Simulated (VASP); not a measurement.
# Si2SnB3: relaxation of cell and atoms with PBE

Crystal: Si2SnB3.

```xyz
6
Lattice="3.9543 0.0000 0.0000 -1.9772 3.4245 0.0000 0.0000 0.0000 6.4131" Properties=species:S:1:pos:R:3 pbc="T T T"
Si    1.9772    1.1415    4.6541
Si    1.9772    1.1415    1.6887
Sn    0.0000    2.2830    3.4486
B     0.0000    0.0000    3.0998
B     0.0000    0.0000    0.3168
B     0.0000    2.2830    6.0311
```

The cell was generated, and may not be a known phase.

* Program: VASP 6.6.1
* Task: relaxation of cell and atoms
* Functional: PBE
* Potentials or basis: VASP PAW PBE potentials, release 64 (Si, Sn_d, B)
* Cutoff: 600 eV
* k mesh: 5 × 5 × 3
* Occupations: gaussian, width 0.2 eV
* Spin: no spin polarisation
* Dipole correction: no
* Further INCAR settings: ALGO = Normal; EDIFF = 1e-06; IBRION = 2; EDIFFG = -0.08; NSW = 36; ISIF = 3

```
Relaxed volume                        : 13.43 Å³/atom
Relaxed cell                          : a = 3.181 Å, b = 3.181 Å, c = 9.197 Å, α = 90.00°, β = 90.00°, γ = 120.00°
Space group after relaxing (to 0.1 Å) : P3m1 (No. 156)
Energy gained by relaxing             : 1193.7 meV/atom
Ionic steps                           : 29
Pressure after relaxing               : -0.4 GPa
Largest force after relaxing          : 0.064 eV/Å
Band gap on the k mesh                : zero (an odd number of electrons rules out a gap without spin polarisation)
```

Forces on the atoms (eV/Å):
```
Si   0.000  0.000 -0.001
Si   0.000  0.000 -0.064
Sn   0.000  0.000  0.020
B    0.000  0.000  0.041
B    0.000  0.000  0.023
B    0.000  0.000 -0.019
```

Stress tensor (GPa, compression positive):
```
-0.54  0.00  0.00
 0.00 -0.54  0.00
 0.00  0.00 -0.25
```

The path:
```tsv
step	energy change (eV)	largest force (eV/Å)	pressure (GPa)	volume (Å³)
1	0.0000	3.6078	-1.40	86.84
2	-1.1077	3.2132	-3.86	85.24
3	-2.9897	1.3806	0.17	80.33
4	-3.8994	1.8978	1.82	78.82
5	-4.3074	2.6334	4.53	76.97
6	-4.9030	1.7678	-4.07	80.74
7	-5.0734	1.7911	-7.09	82.88
8	-5.4752	1.3921	-11.04	86.98
9	-5.9226	1.2718	-3.52	82.91
10	-5.9349	1.3413	-1.81	82.23
11	-6.2514	1.0247	1.80	79.97
12	-6.4166	0.6675	7.67	76.68
13	-6.5966	0.7756	1.15	80.56
14	-6.6134	0.7730	-1.50	82.41
15	-6.7081	0.7615	-2.24	83.38
16	-6.7587	1.3658	-4.41	86.33
17	-6.7984	0.7940	-3.40	84.79
18	-6.9396	0.5511	-0.44	82.75
19	-7.0014	0.4888	3.90	79.91
20	-7.0716	0.4663	1.28	81.42
21	-7.0836	0.7542	-1.17	82.86
22	-7.0873	0.6764	-0.32	82.35
23	-7.1187	0.4169	-1.96	82.88
24	-7.1194	0.4310	-1.79	82.82
25	-7.1408	0.3362	0.02	81.10
26	-7.1421	0.3843	0.65	80.55
27	-7.1575	0.2095	0.58	80.19
28	-7.1585	0.2125	0.57	80.08
29	-7.1620	0.0638	-0.44	80.60
```

Final structure:
```yaml
crystal:
  lattice:
    - [3.18116, 0.00000, 0.00000]
    - [-1.59058, 2.75496, 0.00000]
    - [0.00000, 0.00000, 9.19662]
  atoms:
    - { symbol: Si, position: [0.66667, 0.33333, 0.86269] }
    - { symbol: Si, position: [0.66667, 0.33333, 0.31350] }
    - { symbol: Sn, position: [0.33333, 0.66667, 0.57785] }
    - { symbol: B, position: [0.00000, 0.00000, 0.22304] }
    - { symbol: B, position: [0.00000, 0.00000, 0.03712] }
    - { symbol: B, position: [0.33333, 0.66667, 0.98579] }
```

Levels at points of the mesh, in eV from the Fermi level:
```tsv
k point	band 12	band 13	band 14	band 15	band 16	band 17	band 18	band 19
(0.00, 0.00, 0.00)	-0.89	0.41	1.21	1.21	1.72	2.61	2.61	6.07
```

It took 5.2 min on 1 thread of AMD EPYC 9R45 96-Core Processor (Zen 5) (shared host), peak memory 0.22 GiB.

Caveat: the k points lie up to 0.46 Å⁻¹ apart in the final cell, too coarse for converged energies and pressures of a metal; a cell axis changed by over 15 % at a fixed basis, so the end point is rough; spin-orbit coupling is left out, which moves the levels of the heavy elements; an odd number of electrons without spin polarisation forces a metal; a magnetic or distorted state may lie lower; the relaxation stopped at a loose force limit of 0.08 eV/Å, so its end isn't a converged minimum.
